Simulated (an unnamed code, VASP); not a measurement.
# SmSb in VASP and in the unnamed code

```
Sm Sb
1.0
     0.00000    3.13400    3.13400
     3.13400    0.00000    3.13400
     3.13400    3.13400    0.00000
Sm Sb
1 1
Cartesian
  3.1340 3.1340 3.1340
  0.0000 0.0000 0.0000
```

Alike in both runs: task single point; functional PBEsol; k mesh 7 × 7 × 7; occupations fermi-dirac, width 0.05 eV; no spin polarisation.

|  | VASP | unnamed code |
| --- | --- | --- |
| version | VASP 6.6.1 | unnamed code |
| potentials or method | VASP PAW PBE potentials, release 64 (Sm, Sb), cutoff 600 eV | all-electron LAPW, scalar-relativistic |

```tsv
	VASP	unnamed code	unnamed code less VASP
gap on the k mesh at the Fermi level (eV)	none	none	-
pressure (GPa)	-2.2	-2.2	+0.02
```

VASP's potentials were made for PBE, not for PBEsol. A gap of «none» marks a metal or a gap that the smearing closes. The unnamed code ran all-electron here, and VASP with PAW potentials.

Neither program's run includes spin-orbit coupling. Noted on the unnamed code's run: the open f shell may have settled in a state that isn't the lowest.

Run times:

- unnamed code: 6.2 s of wall time on 2 threads of an Arm Neoverse V1, started by `dft run input.yaml --threads 2 --pin off --max-ram 6144MiB --backend cpu --events-out ev --progress --plain --runs-dir out`.

Each time is that of a single run on a shared host, so it is rough. A time includes anything else that the run computed. The unnamed code was a development build.
